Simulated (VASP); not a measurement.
# LiF (Fm-3m) in VASP: a series of runs, part 2 of 3

VASP 6.6.1. Earlier steps stand in the parts before.

**4. Elastic constants, LDA**

This run uses another cell than the first one, of 6.27 Å³/atom, 0.840 times its volume.

INCAR reads:

```
SYSTEM = LiF
PREC = Accurate
ENCUT = 600
EDIFF = 1E-8
ISMEAR = 0
SIGMA = 0.01
LREAL = .FALSE.
LASPH = .TRUE.
NELM = 100
ALGO = Normal
ISIF = 3
LWAVE = .FALSE.
LCHARG = .FALSE.
NBANDS = 12
IBRION = 6
NFREE = 2
POTIM = 0.015
NSW = 1
```

KPOINTS reads:

```
Automatic mesh
0
G
  10 10 10
  0 0 0
```

POSCAR reads:

```
LiF
1.0
    0.0000000000      1.8440576656      1.8440576656
    1.8440576656      0.0000000000      1.8440576656
    1.8440576656      1.8440576656      0.0000000000
Li F
1 1
Direct
    0.0000000000      0.0000000000      0.0000000000
    0.5000000000      0.5000000000      0.5000000000
```

Potentials or basis: VASP PAW LDA potentials, release 64 (Li_sv, F).

Started as:

```
cat potpaw_LDA.64/Li_sv/POTCAR potpaw_LDA.64/F/POTCAR > POTCAR
mpirun -np 1 vasp_std > vasp.out
```

OUTCAR:

```text
SYSTEM = LiF
   PREC = Accurate
   ENCUT = 600
   EDIFF = 1E-8
   ISMEAR = 0
   LREAL = .FALSE.
   LASPH = .TRUE.
   NELM = 100
   ISIF = 3
   IBRION = 6
   NFREE = 2
   POTIM = 0.015
   NSW = 1

 ion  position               nearest neighbor table
   1  0.000  0.000  0.000-   2 1.84   2 1.84   2 1.84   2 1.84   2 1.84   2 1.84
   2  0.500  0.500  0.500-   1 1.84   1 1.84   1 1.84   1 1.84   1 1.84   1 1.84

  LATTYP: Found a face centered cubic cell.
 ALAT       =     3.6881153312

  Lattice vectors:

 A1 = (   0.0000000000,   1.8440576656,   1.8440576656)
 A2 = (   1.8440576656,   0.0000000000,   1.8440576656)
 A3 = (   1.8440576656,   1.8440576656,   0.0000000000)

Analysis of symmetry for initial positions (statically):
=====================================================================
 Subroutine PRICEL returns:
 Original cell was already a primitive cell.

 Routine SETGRP: Setting up the symmetry group for a
 face centered cubic supercell.

 Subroutine GETGRP returns: Found 48 space group operations
 (whereof 48 operations were pure point group operations)
 out of a pool of 48 trial point group operations.

The static configuration has the point symmetry O_h .

Analysis of symmetry for dynamics (positions and initial velocities):
=====================================================================
 Subroutine PRICEL returns:
[... 727 lines left out ...]
  in kB      214.0100574    213.0566819    213.0566819      0.0000000      0.0000000     -0.0000000
  external PRESSURE =     213.3744738 kB  Pullay stress =       0.0000000 kB
[... 17 lines left out ...]
  FREE ENERGIE OF THE ION-ELECTRON SYSTEM (eV)
  ---------------------------------------------------
  free  energy   TOTEN  =       -10.3563218314 eV

  energy  without entropy=      -10.3563218314  energy(sigma->0) =      -10.35632183

 INTERNAL STRAIN TENSORS FROM STRAINED CELLS
 ============================================

 INTERNAL STRAIN TENSOR FOR ION    1 for displacements in x,y,z  (eV/Angst):
          X           Y           Z          XY          YZ          ZX
  --------------------------------------------------------------------------------
  x     0.00000    -0.00000    -0.00000     0.00000    -0.00000     0.00000
  y    -0.00000    -0.00000    -0.00000    -0.00000     0.00000     0.00000
  z    -0.00000     0.00000     0.00000     0.00000     0.00000     0.00000

 INTERNAL STRAIN TENSORS FROM DISPLACED ATOMS
 ============================================

 INTERNAL STRAIN TENSOR FOR ION    1 for displacements in x,y,z  (eV/Angst):
          X           Y           Z          XY          YZ          ZX
  --------------------------------------------------------------------------------
  x     0.00000     0.00000     0.00000     0.00000     0.00000     0.00000
  y     0.00000     0.00000     0.00000     0.00000     0.00000     0.00000
  z     0.00000     0.00000     0.00000     0.00000     0.00000     0.00000

 INTERNAL STRAIN TENSOR FOR ION    2 for displacements in x,y,z  (eV/Angst):
          X           Y           Z          XY          YZ          ZX
  --------------------------------------------------------------------------------
  x     0.00000     0.00000     0.00000     0.00000     0.00000     0.00000
  y     0.00000     0.00000     0.00000     0.00000     0.00000     0.00000
  z     0.00000     0.00000     0.00000     0.00000     0.00000     0.00000

 Eigenvectors and eigenvalues of the dynamical matrix
 ----------------------------------------------------

   1 f  =   15.057289 THz    94.607734 2PiTHz  502.257083 cm-1    62.271914 meV
             X         Y         Z           dx          dy          dz
      0.000000  0.000000  0.000000     0.000000    0.854503    0.000000
      1.844058  1.844058  1.844058     0.000000   -0.519447    0.000000
[... 21 lines left out ...]
   6 f/i=    0.004966 THz     0.031203 2PiTHz    0.165651 cm-1     0.020538 meV
             X         Y         Z           dx          dy          dz
      0.000000  0.000000  0.000000     0.000000    0.000000   -0.519447
      1.844058  1.844058  1.844058     0.000000    0.000000   -0.854503

--------------------------------------------------------------------------------------------------------

 ELASTIC MODULI CONTR FROM IONIC RELAXATION (kBar)
 Direction    XX          YY          ZZ          XY          YZ          ZX
 --------------------------------------------------------------------------------
 XX           0.0000      0.0000      0.0000      0.0000      0.0000      0.0000
 YY           0.0000      0.0000      0.0000      0.0000      0.0000      0.0000
 ZZ           0.0000      0.0000      0.0000      0.0000      0.0000      0.0000
 XY           0.0000      0.0000      0.0000      0.0000      0.0000      0.0000
 YZ           0.0000      0.0000      0.0000      0.0000      0.0000      0.0000
 ZX           0.0000      0.0000      0.0000      0.0000      0.0000      0.0000
 --------------------------------------------------------------------------------

 TOTAL ELASTIC MODULI (kBar)
 Direction    XX          YY          ZZ          XY          YZ          ZX
 --------------------------------------------------------------------------------
 XX        3193.0024    619.0969    619.0969      0.0000     -0.0000     -0.0000
 YY         619.0969   3193.0024    619.0969      0.0000      0.0000     -0.0000
 ZZ         619.0969    619.0969   3193.0024      0.0000      0.0000      0.0000
 XY           0.0000      0.0000      0.0000    869.8879     -0.0000      0.0000
 YZ          -0.0000      0.0000      0.0000     -0.0000    869.8879      0.0000
 ZX          -0.0000     -0.0000      0.0000      0.0000      0.0000    869.8879
 --------------------------------------------------------------------------------
```

OSZICAR:

```text
N       E                     dE             d eps       ncg     rms          rms(c)
DAV:   1     0.352237033889E+02    0.35224E+02   -0.60947E+03  1176   0.953E+02
DAV:   2    -0.978068293468E+01   -0.45004E+02   -0.44108E+02  1364   0.213E+02
DAV:   3    -0.108636590975E+02   -0.10830E+01   -0.10801E+01  1436   0.290E+01
DAV:   4    -0.108718367466E+02   -0.81776E-02   -0.81770E-02  1300   0.267E+00
[... 165 lines left out ...]
DAV:   4    -0.103563213620E+02    0.37648E-04   -0.16519E-04  2968   0.128E-01    0.123E-02
DAV:   5    -0.103563221462E+02   -0.78414E-06   -0.14275E-05  2780   0.308E-02    0.754E-03
DAV:   6    -0.103563218626E+02    0.28353E-06   -0.58614E-07  2992   0.838E-03    0.125E-03
DAV:   7    -0.103563218319E+02    0.30736E-07   -0.15135E-07  2900   0.359E-03    0.361E-04
DAV:   8    -0.103563218314E+02    0.46339E-09   -0.58613E-09  1616   0.719E-04
  17 F= -.10356322E+02 E0= -.10356322E+02  d E =-.283910E-84
```

Run time: 2.2 min. Hardware: 1 thread of Intel Xeon 6975P-C (Granite Rapids), shared host; peak memory 0.19 GiB.

Results:

| Property | Result |
| --- | --- |
| Elastic constants C11, C12, C44 | 341, 83, 87 GPa |
| Voigt bulk modulus | 169 GPa |
| Highest phonon frequency at Γ, LO-TO splitting left out | 502 cm⁻¹ |

Phonon frequencies in cm⁻¹ (negative: imaginary):
```
              q point        frequencies
(0.000, 0.000, 0.000)  0 0 0 502 502 502
```

Elastic tensor in Voigt notation (GPa, in the Cartesian axes of the cell as first typed):
```
341  83  83   0   0   0
 83 341  83   0   0   0
 83  83 341   0   0   0
  0   0   0  87   0   0
  0   0   0   0  87   0
  0   0   0   0   0  87
```

Clamped-ion elastic tensor (GPa):
```
341  83  83   0   0   0
 83 341  83   0   0   0
 83  83 341   0   0   0
  0   0   0  87   0   0
  0   0   0   0  87   0
  0   0   0   0   0  87
```

Pressure term: the cell is under a pressure of 21.3 GPa, the mean of the first three numbers on OUTCAR's first "in kB" line. That line isn't among those quoted here. VASP's IBRION = 6 tables leave the pressure out of the nine constants of the upper-left block (C11, C12, …, C33). This is a convention, and it matters only for a stressed cell: the moduli and the test of stability need the slopes of stress against strain, which include it. So 21.3 GPa was added to those nine, and the others, such as C44, are unchanged. That makes C11 341 GPa in place of 319, and the Voigt bulk modulus 169 GPa in place of 148. The table in the OUTCAR excerpt is as VASP printed it.

Caveat: the cell is under stress, which shifts elastic constants; the cutoff is under 1.25 times the usual one of these potentials, so pressure, stress and relaxed cells hold a basis-set (Pulay) error.

**5. Elastic constants, LDA**

This run uses another cell than the first one, of 6.74 Å³/atom, 0.903 times its volume.

INCAR reads:

```
  PREC = Accurate
  ENCUT = 600
  EDIFF = 1E-8
  ISMEAR = 0
  SIGMA = 0.01
  LREAL = False
  LASPH = True
  NELM = 100
  ALGO = Normal
  ISIF = 3
  LWAVE = False
  LCHARG = False
  GGA = CA
  IBRION = 6
  NFREE = 2
  POTIM = 0.015
  NSW = 1
```

KPOINTS reads:

```
regular mesh
0
Gamma
  10 10 10
```

POSCAR reads:

```
LiF
1.0
    0.0000000000      1.8891793723      1.8891793723
    1.8891793723      0.0000000000      1.8891793723
    1.8891793723      1.8891793723      0.0000000000
Li F
1 1
Direct
    0.0000000000      0.0000000000      0.0000000000
    0.5000000000      0.5000000000      0.5000000000
```

Potentials or basis: VASP PAW LDA potentials, release 64 (Li_sv, F).

Started as:

```
cat potpaw_LDA.64/Li_sv/POTCAR potpaw_LDA.64/F/POTCAR > POTCAR
mpirun -np 1 vasp_std > vasp.out
```

OUTCAR:

```text
PREC = Accurate
   ENCUT = 600
   EDIFF = 1E-8
   ISMEAR = 0
   LREAL = False
   LASPH = True
   NELM = 100
   ISIF = 3
   GGA = CA
   IBRION = 6
   NFREE = 2
   POTIM = 0.015
   NSW = 1

 ion  position               nearest neighbor table
   1  0.000  0.000  0.000-   2 1.89   2 1.89   2 1.89   2 1.89   2 1.89   2 1.89
   2  0.500  0.500  0.500-   1 1.89   1 1.89   1 1.89   1 1.89   1 1.89   1 1.89

  LATTYP: Found a face centered cubic cell.
 ALAT       =     3.7783587446

  Lattice vectors:

 A1 = (   0.0000000000,   1.8891793723,   1.8891793723)
 A2 = (   1.8891793723,   0.0000000000,   1.8891793723)
 A3 = (   1.8891793723,   1.8891793723,   0.0000000000)

Analysis of symmetry for initial positions (statically):
=====================================================================
 Subroutine PRICEL returns:
 Original cell was already a primitive cell.

 Routine SETGRP: Setting up the symmetry group for a
 face centered cubic supercell.

 Subroutine GETGRP returns: Found 48 space group operations
 (whereof 48 operations were pure point group operations)
 out of a pool of 48 trial point group operations.

The static configuration has the point symmetry O_h .

Analysis of symmetry for dynamics (positions and initial velocities):
=====================================================================
 Subroutine PRICEL returns:
 Original cell was already a primitive cell.
[... 656 lines left out ...]
  in kB      104.3174262    103.5966719    103.5966719      0.0000000     -0.0000000      0.0000000
  external PRESSURE =     103.8369233 kB  Pullay stress =       0.0000000 kB
[... 17 lines left out ...]
  FREE ENERGIE OF THE ION-ELECTRON SYSTEM (eV)
  ---------------------------------------------------
  free  energy   TOTEN  =       -10.4538202197 eV

  energy  without entropy=      -10.4538202197  energy(sigma->0) =      -10.45382022

 INTERNAL STRAIN TENSORS FROM STRAINED CELLS
 ============================================

 INTERNAL STRAIN TENSOR FOR ION    1 for displacements in x,y,z  (eV/Angst):
          X           Y           Z          XY          YZ          ZX
  --------------------------------------------------------------------------------
  x     0.00000    -0.00000    -0.00000    -0.00000     0.00000     0.00000
  y     0.00000    -0.00000    -0.00000     0.00000    -0.00000    -0.00000
  z     0.00000     0.00000    -0.00000     0.00000     0.00000     0.00000

 INTERNAL STRAIN TENSORS FROM DISPLACED ATOMS
 ============================================

 INTERNAL STRAIN TENSOR FOR ION    1 for displacements in x,y,z  (eV/Angst):
          X           Y           Z          XY          YZ          ZX
  --------------------------------------------------------------------------------
  x     0.00000     0.00000     0.00000     0.00000     0.00000     0.00000
  y     0.00000     0.00000     0.00000     0.00000     0.00000     0.00000
  z     0.00000     0.00000     0.00000     0.00000     0.00000     0.00000

 INTERNAL STRAIN TENSOR FOR ION    2 for displacements in x,y,z  (eV/Angst):
          X           Y           Z          XY          YZ          ZX
  --------------------------------------------------------------------------------
  x     0.00000     0.00000     0.00000     0.00000     0.00000     0.00000
  y     0.00000     0.00000     0.00000     0.00000     0.00000     0.00000
  z     0.00000     0.00000     0.00000     0.00000     0.00000     0.00000

 Eigenvectors and eigenvalues of the dynamical matrix
 ----------------------------------------------------

   1 f  =   12.998568 THz    81.672411 2PiTHz  433.585555 cm-1    53.757733 meV
             X         Y         Z           dx          dy          dz
      0.000000  0.000000  0.000000     0.855008   -0.000000    0.000000
      1.889179  1.889179  1.889179    -0.518615    0.000000    0.000000
[... 21 lines left out ...]
   6 f/i=    0.008369 THz     0.052582 2PiTHz    0.279149 cm-1     0.034610 meV
             X         Y         Z           dx          dy          dz
      0.000000  0.000000  0.000000    -0.400981    0.328901    0.000000
      1.889179  1.889179  1.889179    -0.661072    0.542238    0.000000

--------------------------------------------------------------------------------------------------------

 ELASTIC MODULI CONTR FROM IONIC RELAXATION (kBar)
 Direction    XX          YY          ZZ          XY          YZ          ZX
 --------------------------------------------------------------------------------
 XX           0.0000      0.0000      0.0000      0.0000      0.0000      0.0000
 YY           0.0000      0.0000      0.0000      0.0000      0.0000      0.0000
 ZZ           0.0000      0.0000      0.0000      0.0000      0.0000      0.0000
 XY           0.0000      0.0000      0.0000      0.0000      0.0000      0.0000
 YZ           0.0000      0.0000      0.0000      0.0000      0.0000      0.0000
 ZX           0.0000      0.0000      0.0000      0.0000      0.0000      0.0000
 --------------------------------------------------------------------------------

 TOTAL ELASTIC MODULI (kBar)
 Direction    XX          YY          ZZ          XY          YZ          ZX
 --------------------------------------------------------------------------------
 XX        2400.8945    557.3535    557.3535      0.0000      0.0000      0.0000
 YY         557.3535   2400.8945    557.3535      0.0000      0.0000     -0.0000
 ZZ         557.3535    557.3535   2400.8945      0.0000      0.0000     -0.0000
 XY           0.0000      0.0000      0.0000    779.3972      0.0000      0.0000
 YZ           0.0000      0.0000      0.0000      0.0000    779.3972      0.0000
 ZX           0.0000     -0.0000     -0.0000      0.0000      0.0000    779.3972
 --------------------------------------------------------------------------------
```

OSZICAR:

```text
N       E                     dE             d eps       ncg     rms          rms(c)
DAV:   1     0.297524030967E+02    0.29752E+02   -0.64255E+03   886   0.126E+03
DAV:   2    -0.101247833464E+02   -0.39877E+02   -0.39597E+02   919   0.220E+02
DAV:   3    -0.109477256443E+02   -0.82294E+00   -0.82134E+00  1155   0.294E+01
[... 165 lines left out ...]
DAV:   3    -0.104538830832E+02    0.29852E-03   -0.54280E-04  2362   0.282E-01    0.440E-02
DAV:   4    -0.104538189143E+02    0.64169E-04   -0.23253E-04  2193   0.197E-01    0.120E-02
DAV:   5    -0.104538206517E+02   -0.17374E-05   -0.22079E-05  2008   0.495E-02    0.806E-03
DAV:   6    -0.104538202431E+02    0.40856E-06   -0.92570E-07  2494   0.136E-02    0.124E-03
DAV:   7    -0.104538202210E+02    0.22106E-07   -0.22911E-07  1991   0.519E-03    0.481E-04
DAV:   8    -0.104538202197E+02    0.13486E-08   -0.56137E-09  1196   0.939E-04
  17 F= -.10453820E+02 E0= -.10453820E+02  d E =-.246242-139
```

Run time: 84 s. Hardware: 1 thread of Intel Xeon 6975P-C (Granite Rapids), shared host; peak memory 0.2 GiB.

What came out:

```yaml
Elastic_constants_C11_C12_C44: 250, 66, 78 GPa
Voigt_bulk_modulus: 128 GPa
Highest_phonon_frequency_at_Γ_LO-TO_splitting_left_out: 434 cm⁻¹
```

Phonon frequencies in cm⁻¹ (negative: imaginary):
| q point | frequencies |
| --- | --- |
| (0.000, 0.000, 0.000) | 0 0 0 434 434 434 |

Elastic tensor in Voigt notation (GPa, in the Cartesian axes of the cell as first typed):
```
250  66  66   0   0   0
 66 250  66   0   0   0
 66  66 250   0   0   0
  0   0   0  78   0   0
  0   0   0   0  78   0
  0   0   0   0   0  78
```

Clamped-ion elastic tensor (GPa):
```
250  66  66   0   0   0
 66 250  66   0   0   0
 66  66 250   0   0   0
  0   0   0  78   0   0
  0   0   0   0  78   0
  0   0   0   0   0  78
```

Pressure term: here the cell is under a pressure of 10.4 GPa, so 10.4 GPa was added to the nine constants of the upper-left block (C11, C12, …, C33). The stress quoted in this step is from later in the run. That makes C11 250 GPa in place of 240, and the Voigt bulk modulus 128 GPa in place of 117. The table in the OUTCAR excerpt is as VASP printed it.

Caveat: the cell is under stress, which shifts elastic constants; the cutoff is under 1.25 times the usual one of these potentials, so pressure, stress and relaxed cells hold a basis-set (Pulay) error.

(Part 2 of 3 ends here.)
